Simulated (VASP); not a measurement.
# Hf: single point with LDA

The system is Hf.

```xyz
1
Lattice="-1.4944 1.4944 1.4944 1.4944 -1.4944 1.4944 1.4944 1.4944 -1.4944" Properties=species:S:1:pos:R:3 pbc="T T T"
Hf    0.0000    0.0000    0.0000
```

This isn't the form of Hf at room conditions, which is hcp.

```
Program             : VASP 6.6.1
Task                : single point
Functional          : LDA
Potentials or basis : VASP PAW LDA potentials, release 64 (Hf_pv)
Cutoff              : 500 eV
k mesh              : 18 × 18 × 18
Occupations         : gaussian, width 0.1 eV
Spin                : no spin polarisation
```

The pressure is 99.6 GPa and the band gap on the k mesh is zero (bands 5 and 6 overlap by 2.69 eV).

Levels at points of the mesh, in eV from the Fermi level:
```csv
k point,band 2,band 3,band 4,band 5,band 6,band 7,band 8,band 9
"(0.00, 0.00, 0.00)",-27.70,-27.70,-8.00,1.54,1.54,1.54,6.11,6.11
"(0.50, 0.00, 0.00)",-28.86,-27.78,-5.47,-2.09,5.10,6.55,8.11,13.27
"(0.50, 0.50, 0.50)",-30.22,-30.22,-5.78,-5.78,11.41,11.41,11.41,13.19
```

Wall time 18 s on 1 thread of Intel Xeon 8481C (shared host), peak memory 0.14 GiB.

Caveat: the cell stands under pressure; spin-orbit coupling is left out, which moves the levels of the heavy elements.
